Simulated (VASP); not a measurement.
# Mg2C (Immm) in VASP: single point with PBE

Aim: the single point of Mg2C with PBE.

All numbers are computed with VASP 6.6.1; they aren't measurements. Logs are shortened: lines on timing, memory, paths and dates and some standing lists are left out, and cuts for length are marked.

## (1) The cell of the first run

It takes space group Immm (No. 71, orthorhombic). Conventional cell: a = 3.766 Å, b = 3.902 Å, c = 5.422 Å, α = 90.00°, β = 90.00°, γ = 90.00°. Within 3.1 Å of C (site symmetry mmm) lie 8 Mg at 2.32 to 2.38 Å. Mg (site symmetry mm2) has 4 C at 2.32 to 2.38 Å and 6 Mg at 2.70 to 2.72 Å within 3.1 Å.

## (2) Single point, PBE (shear xy strain +3.5%)

INCAR reads:

```
PREC = Accurate ; ENCUT = 840
EDIFF = 1E-6 ; ISMEAR = -1
SIGMA = 0.02 ; LREAL = F
LASPH = T ; NELM = 120
ALGO = Normal ; ISIF = 2
LWAVE = F ; LCHARG = T
GGA = PE ; LELF = T
LVHAR = T ; NBANDS = 19
GGA_COMPAT = F
```

KPOINTS reads:

```
regular mesh
0
Gamma
  8 8 8
```

POSCAR reads:

```
Mg2C
1.0
    0.0479836843      2.7109426181      2.7109426181
    2.7109426181      0.0479836843      2.7109426181
    2.7589263025      2.7589263025      0.0000000001
C Mg
1 2
Direct
    0.0000000000      0.0000000000      0.0000000000
    0.2505906167      0.2505906167      0.2494093833
    0.7494093833      0.7494093833      0.7505906167
```

Potentials or basis: VASP PAW PBE potentials, release 64 (C, Mg_sv).

Command:

```
$ cat potpaw_PBE.64/C/POTCAR potpaw_PBE.64/Mg_sv/POTCAR > POTCAR
$ mpirun -np 1 vasp_std > vasp.out
```

OUTCAR:

```text
PREC = Accurate
   ENCUT = 840
   EDIFF = 1E-6
   ISMEAR = -1
   LREAL = F
   LASPH = T
   NELM = 120
   ISIF = 2
   GGA = PE

 ion  position               nearest neighbor table
   1  0.000  0.000  0.000-
   2  0.251  0.251  0.249-
   3  0.749  0.749  0.751-

  LATTYP: Found a body centered orthorhombic cell.
 ALAT       =     3.7659926402
 B/A-ratio  =     1.0360378703
 C/A-ratio  =     1.4396961848

  Lattice vectors:

 A1 = (   2.7109426182,   0.0479836844,  -2.7109426180)
 A2 = (  -2.7109426181,  -0.0479836843,  -2.7109426181)
 A3 = (   0.0479836843,   2.7109426181,   2.7109426181)

Analysis of symmetry for initial positions (statically):
=====================================================================
 Subroutine PRICEL returns:
 Original cell was already a primitive cell.

 Routine SETGRP: Setting up the symmetry group for a
 body centered orthorhombic supercell.

 Subroutine GETGRP returns: Found  8 space group operations
 (whereof  8 operations were pure point group operations)
 out of a pool of  8 trial point group operations.

The static configuration has the point symmetry D_2h.

Analysis of symmetry for dynamics (positions and initial velocities):
=====================================================================
 Subroutine PRICEL returns:
 Original cell was already a primitive cell.

 Routine SETGRP: Setting up the symmetry group for a
 body centered orthorhombic supercell.

 Subroutine GETGRP returns: Found  8 space group operations
 (whereof  8 operations were pure point group operations)
 out of a pool of  8 trial point group operations.

The dynamic configuration has the point symmetry D_2h.

 Subroutine INISYM returns: Found  8 space group operations
 (whereof  8 operations are pure point group operations),
 and found     1 'primitive' translations

----------------------------------------------------------------------------------------

                                     Primitive cell

  volume of cell :      39.8341

  direct lattice vectors                    reciprocal lattice vectors
     0.047983684  2.710942618  2.710942618    -0.187761063  0.187761063  0.184437692
     2.710942618  0.047983684  2.710942618     0.187761063 -0.187761063  0.184437692
     2.758926302  2.758926302  0.000000000     0.181229923  0.181229923 -0.184437692

  length of vectors
     3.834152082  3.834152082  3.901710995     0.323304339  0.323304339  0.315762303

  position of ions in fractional coordinates (direct lattice)
     0.000000000  0.000000000  0.000000000
     0.250590617  0.250590617  0.249409383
     0.749409383  0.749409383  0.750590617

  ion indices of the primitive-cell ions
   primitive index   ion index
                 1           1
                 2           2
                 3           3

----------------------------------------------------------------------------------------

 KPOINTS: regular mesh

Automatic generation of k-mesh.
 Grid dimensions read from file:
 generate k-points for:    8    8    8

 Generating k-lattice:

  Cartesian coordinates                     Fractional coordinates (reciprocal lattice)
    -0.023470133  0.023470133  0.023054712     0.125000000 -0.000000000 -0.000000000
     0.023470133 -0.023470133  0.023054712    -0.000000000  0.125000000 -0.000000000
     0.022653740  0.022653740 -0.023054712    -0.000000000 -0.000000000  0.125000000

  Length of vectors
     0.040413042  0.040413042  0.039470288

  Shift w.r.t. Gamma in fractional coordinates (k-lattice)
     0.000000000  0.000000000  0.000000000

 Subroutine IBZKPT returns following result:
 ===========================================

 Found     95 irreducible k-points:

 Following reciprocal coordinates:
            Coordinates               Weight
  0.000000  0.000000  0.000000      1.000000
  0.125000 -0.000000 -0.000000      4.000000
  0.250000 -0.000000 -0.000000      4.000000
  0.375000  0.000000  0.000000      4.000000
  0.500000 -0.000000 -0.000000      2.000000
  0.125000  0.125000 -0.000000      2.000000
[... 16 lines left out ...]
  0.125000  0.000000  0.125000      4.000000
  0.250000 -0.000000  0.125000      8.000000
 [... further k-points ...]
   k-points           NKPTS =     95   k-points in BZ     NKDIM =     95   number of bands    NBANDS=     19
   number of dos      NEDOS =    301   number of ions     NIONS =      3
   total plane-waves  NPLWV =  51840
   dimension x,y,z NGX =    36 NGY =   36 NGZ =   40
   dimension x,y,z NGXF=    72 NGYF=   72 NGZF=   80
   ions per type =               1   2
   NGX,Y,Z   is equivalent  to a cutoff of  15.61, 15.61, 17.04 a.u.
   NGXF,Y,Z  is equivalent  to a cutoff of  31.22, 31.22, 34.09 a.u.
 SYSTEM =  unknown system
   PREC   = accura    normal or accurate (medium, high low for compatibility)
   ISTART =      0    job   : 0-new  1-cont  2-samecut
   ICHARG =      2    charge: 1-file 2-atom 10-const
   ISPIN  =      1    spin polarized calculation?
   LNONCOLLINEAR =      F non collinear calculations
   LSORBIT =      F    spin-orbit coupling
   LASPH  =      T    aspherical Exc in radial PAW
   ENCUT  =  840.0 eV  61.74 Ry    7.86 a.u.   9.06  9.06  9.22*2*pi/ulx,y,z
   NELM   =    120;   NELMIN=  2; NELMDL= -5     # of ELM steps
   EDIFF  = 0.1E-05   stopping-criterion for ELM
   LREAL  =      F    real-space projection
   EDIFFG = 0.1E-04   stopping-criterion for IOM
   NSW    =      0    number of steps for IOM
   IBRION =     -1    ionic relax: 0-MD 1-quasi-New 2-CG
   NFREE  =      0    steps in history (QN), initial steepest desc. (CG)
   ISIF   =      2    stress and relaxation
   ISYM   =      2    0-nonsym 1-usesym 2-fastsym
   POTIM  = 0.5000    time-step for ionic-motion
   TEBEG  =    0.0;   TEEND  =   0.0 temperature during run
   PSTRESS=    0.0 pullay stress
   NELECT =      24.0000    total number of electrons
   NUPDOWN=      -1.0000    fix difference up-down
   EMIN   =  10.00;   EMAX   =-10.00  energy-range for DOS
   EFERMI =   0.00;   METHOD = LEGACY
   ISMEAR =    -1;   SIGMA  =   0.02  broadening in eV -4-tet -1-fermi 0-gaus
   EFERMI_NEDOS =   21; number of points for ismear=-14 and -15
   IALGO  =     38    algorithm
   IMIX   =      4    mixing-type and parameters
     AMIX     =   0.40;   BMIX     =  1.00
     AMIX_MAG =   1.60;   BMIX_MAG =  1.00
  volume/ion in A,a.u.               =      13.28        89.60
  Fermi-wavevector in a.u.,A,eV,Ry     =   1.382697  2.612918 26.012303  1.911850
  Thomas-Fermi vector in A             =   2.507364
   LORBIT       =      0    0 simple, 1 ext, 2 COOP (PROOUT), +10 PAW based schemes
   GGA     = PE    functional components
   LHFCALC =     F    Hartree Fock is set to
   AEXX    =    0.0000 exact exchange contribution
   IVDW    =     0    specifies the selected vdW correction
   LEPSILON=     F    determine dielectric tensor
   LRPA    =     F    only Hartree local field effects (RPA)
 non-spin polarized calculation
  energy-cutoff  :      840.00
  volume of cell :       39.83
 maximum number of plane-waves:      2221
   NGX = 19   NGY = 19   NGZ = 19

 number of electron      24.0000005 magnetization

 Free energy of the ion-electron system (eV)
  ---------------------------------------------------
  ext. energy  EPLUGINS =         0.00000000
  ---------------------------------------------------
  free energy    TOTEN  =       -11.45871357 eV

  energy without entropy =      -11.45871357  energy(sigma->0) =      -11.45871357

 E-fermi :   3.8956     XC(G=0): -10.2335

 val. band max:        3.5720509046   @ k =   0.0000   0.0000   0.0000
 cond. band min:       4.2200228936   @ k =   0.5000   0.5000  -0.0000
 fundamental gap:      0.6479719890
 Fermi energy:         3.8955717492

 k-point     1 :       0.0000    0.0000    0.0000
  band No.  band energies     occupation
      1     -71.0887      2.00000
      2     -71.0608      2.00000
      3     -37.8790      2.00000
      4     -37.8719      2.00000
      5     -37.8646      2.00000
      6     -37.8001      2.00000
[... 11 lines left out ...]
     18      13.1930      0.00000
     19      14.1087      0.00000

 k-point     2 :       0.1250   -0.0000   -0.0000
  band No.  band energies     occupation
      1     -71.0877      2.00000
      2     -71.0617      2.00000
      3     -37.8761      2.00000
      4     -37.8693      2.00000
      5     -37.8624      2.00000
      6     -37.8032      2.00000
[... 11 lines left out ...]
     18      12.1601      0.00000
     19      13.8517      0.00000

 k-point     3 :       0.2500   -0.0000   -0.0000
  band No.  band energies     occupation
      1     -71.0845      2.00000
      2     -71.0648      2.00000
      3     -37.8679      2.00000
      4     -37.8620      2.00000
      5     -37.8559      2.00000
      6     -37.8120      2.00000
[... 11 lines left out ...]
     18      12.4880      0.00000
     19      13.6281      0.00000

 k-point     4 :       0.3750    0.0000    0.0000
  band No.  band energies     occupation
      1     -71.0799      2.00000
      2     -71.0693      2.00000
      3     -37.8554      2.00000
      4     -37.8508      2.00000
      5     -37.8454      2.00000
      6     -37.8252      2.00000
[... 11 lines left out ...]
     18      13.9924      0.00000
     19      14.3228      0.00000

 k-point     5 :       0.5000   -0.0000   -0.0000
  band No.  band energies     occupation
      1     -71.0748      2.00000
      2     -71.0746      2.00000
      3     -37.8406      2.00000
      4     -37.8402      2.00000
      5     -37.8376      2.00000
      6     -37.8370      2.00000
[... 11 lines left out ...]
     18      14.8430      0.00000
     19      15.3544      0.00000
[... 334 lines left out ...]
      2     -71.0699      2.00000
      3     -37.8980      2.00000
      4     -37.8916      2.00000
      5     -37.8770      2.00000
      6     -37.7914      2.00000
[... 11 lines left out ...]
     18      16.8813      0.00000
     19      17.2773      0.00000

 k-point    22 :       0.0000    0.0000    0.1250
  band No.  band energies     occupation
      1     -71.0875      2.00000
      2     -71.0619      2.00000
      3     -37.8765      2.00000
      4     -37.8693      2.00000
      5     -37.8620      2.00000
      6     -37.8035      2.00000
[... 11 lines left out ...]
     18      12.2721      0.00000
     19      13.7981      0.00000

 k-point    23 :       0.1250    0.0000    0.1250
  band No.  band energies     occupation
      1     -71.0872      2.00000
      2     -71.0621      2.00000
      3     -37.8763      2.00000
      4     -37.8737      2.00000
      5     -37.8557      2.00000
      6     -37.8123      2.00000
[... 11 lines left out ...]
     18      13.4767      0.00000
     19      14.7444      0.00000

 k-point    24 :       0.2500   -0.0000    0.1250
  band No.  band energies     occupation
      1     -71.0851      2.00000
      2     -71.0642      2.00000
      3     -37.8739      2.00000
      4     -37.8726      2.00000
      5     -37.8431      2.00000
      6     -37.8277      2.00000
[... 11 lines left out ...]
     18      13.4537      0.00000
     19      14.5997      0.00000

 [... further k-points ...]

------------------------ aborting loop because EDIFF is reached ----------------------------------------

  FORCE on cell =-STRESS in cart. coord.  units (eV):
  Direction    XX          YY          ZZ          XY          YZ          ZX
  --------------------------------------------------------------------------------------
  -------------------------------------------------------------------------------------
  Total        0.4706431      0.4706431      0.4525365     -0.5075721     -0.0000000     -0.0000000
  in kB       18.9298613     18.9298613     18.2015895    -20.4151920     -0.0000000     -0.0000000
  external PRESSURE =      18.6871040 kB  Pullay stress =       0.0000000 kB

 VOLUME and BASIS-vectors are now :
 -----------------------------------------------------------------------------
  energy-cutoff  :      840.00
  volume of cell :       39.83
      direct lattice vectors                 reciprocal lattice vectors
     0.047983684  2.710942618  2.710942618    -0.187761063  0.187761063  0.184437692
     2.710942618  0.047983684  2.710942618     0.187761063 -0.187761063  0.184437692
     2.758926302  2.758926302  0.000000000     0.181229923  0.181229923 -0.184437692

 POSITION                                       TOTAL-FORCE (eV/Angst)
 -----------------------------------------------------------------------------------
      0.00000      0.00000      0.00000        -0.000000      0.000000      0.000000
      1.37946      1.37946      1.35867         0.000000      0.000000     -0.013858
      4.13839      4.13839      4.06321        -0.000000     -0.000000      0.013858
 -----------------------------------------------------------------------------------
    total drift:                               -0.000000      0.000000     -0.000000

  FREE ENERGIE OF THE ION-ELECTRON SYSTEM (eV)
  ---------------------------------------------------
  free  energy   TOTEN  =       -11.4587135726 eV

  energy  without entropy=      -11.4587135722  energy(sigma->0) =      -11.45871357
```

Run time: 3.3 min. Hardware: 1 thread of AMD EPYC 7R43 (Zen 3), shared host; peak memory 0.25 GiB.

What came out:

- Free energy: -11.4587 eV
- Pressure: 1.9 GPa
- Largest force: 0.014 eV/Å
- Band gap on the k mesh: 0.65 eV (least direct gap 1.41 eV)

Forces on the atoms (eV/Å):
```
C    0.000  0.000  0.000
Mg   0.000  0.000 -0.014
Mg   0.000  0.000  0.014
```

Levels at points of the mesh, in eV from the valence-band top:
```csv
k point,band 10,band 11,band 12,band 13,band 14,band 15
"(0.00, 0.00, 0.00)",-0.14,-0.08,0.00,1.41,6.21,6.58
"(0.50, 0.00, 0.00)",-4.75,-0.56,-0.53,3.28,5.31,5.55
"(0.50, 0.50, 0.00)",-4.11,-1.76,-1.42,0.65,4.10,8.93
"(0.00, 0.00, 0.50)",-4.86,-0.46,-0.41,3.48,5.59,5.81
"(0.50, 0.00, 0.50)",-4.11,-1.59,-1.59,0.67,4.07,8.82
```

Caveat: the cell differs from its parent crystal (shear xy strain +3.5%); the structure was generated, so it needn't be the stable form of Mg2C; semilocal functionals underestimate gaps, and a narrow one can read as zero. A k mesh can miss the band edges.
